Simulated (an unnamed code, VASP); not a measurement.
TiGe4: VASP beside the unnamed code

```xyz
5
Lattice="3.7942 0.0000 0.0000 0.0000 3.7942 0.0000 0.0000 0.0000 3.7942" Properties=species:S:1:pos:R:3 pbc="T T T"
Ti    0.0000    0.0000    0.0000
Ge    1.8971    0.0000    0.0000
Ge    0.0000    1.8971    0.0000
Ge    0.0000    0.0000    1.8971
Ge    1.8971    1.8971    1.8971
```

Alike in both runs: task relaxation of cell and atoms; functional PBE; k mesh 4 × 4 × 4; occupations gaussian, width 0.1 eV; no spin polarisation.

```csv
,VASP,unnamed code
version,VASP 6.6.1,unnamed code
potentials or method,"VASP PAW PBE potentials, release 64 (Ti_sv, Ge_d), cutoff 600 eV","scalar-relativistic, plane waves, PAW"
valence electrons in the cell,68,68
```

The unnamed code gave:

- gap on the k mesh at the Fermi level, each at its own relaxed structure (eV): none
- relaxed volume (Å³/atom): 23.69
- relaxed cell length with the largest relative difference (Å): 4.911

Question: Which values does VASP return?

Answer: gap on the k mesh at the Fermi level, each at its own relaxed structure (eV): none; relaxed volume (Å³/atom): 23.60; relaxed cell length with the largest relative difference (Å): 4.905.

A gap of «none» marks a metal or a gap that the smearing closes.

The k mesh is coarse, so the values compare programs but aren't converged. Noted on VASP's run: the volume moved by over 15 %.

Time and hardware:

- unnamed code: 89 s of wall time on 1 thread of an Intel Xeon at 2.5 GHz (Skylake/Cascade Lake), started by `dft run input.yaml --threads 1 --pin off --max-ram 2560MiB --backend cpu --events-out ev --progress --plain --runs-dir out`.

Each time is that of a single run on a shared host, so it is rough. The unnamed code's time covers its whole relaxation, of 14 steps. The unnamed code was a development build.
